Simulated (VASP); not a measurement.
A run of VASP 6.6.1 is set up as follows.

Contents of INCAR:

```
SYSTEM = Bi
  PREC = Accurate
  ENCUT = 500
  EDIFF = 1E-6
  ISMEAR = 0
  SIGMA = 0.1
  LREAL = .FALSE.
  LASPH = .TRUE.
  NELM = 200
  ALGO = Normal
  ISIF = 2
  LWAVE = .FALSE.
  LCHARG = .TRUE.
  MAGMOM = 0 0 0 0 0 0
  LORBIT = 11
  LSORBIT = .TRUE.
  GGA_COMPAT = .FALSE.
  LORBMOM = .TRUE.
  GGA = PE
  IVDW = 12
  LVHAR = .TRUE.
  NBANDS = 42
  KPAR = 4
```

The input KPOINTS:

```
regular mesh
0
G
  12 12 12
  0 0 0
```

The input POSCAR:

```
Bi
1.0
    2.2673427630      1.3090509546      3.8817323445
   -2.2673427630      1.3090509546      3.8817323445
    0.0000000000     -2.6181019092      3.8817323445
Bi
2
Direct
    0.2371283427      0.2371283427      0.2371283427
    0.7628716573      0.7628716573      0.7628716573
```

Potentials or basis: VASP PAW PBE potentials, release 64 (Bi_d).

Command:

```bash
$ cat potpaw_PBE.64/Bi_d/POTCAR > POTCAR
$ mpirun -np 4 vasp_ncl > vasp.out
```

Problem. Predict the largest force.

Solution. 0.017 eV/Å.

Problem. Predict the pressure.

Solution. 0.9 GPa.

Stress tensor (GPa, compression positive):
```
0.94 0.00 0.00
0.00 0.94 0.00
0.00 0.00 0.80
```

Time and hardware: the PBE+D3(BJ) single point with spin-orbit coupling behind this (2 atoms in its input) took 7.5 min of wall time on 4 MPI ranks of virtual AMD Turin. The host was shared, so the time is rough.
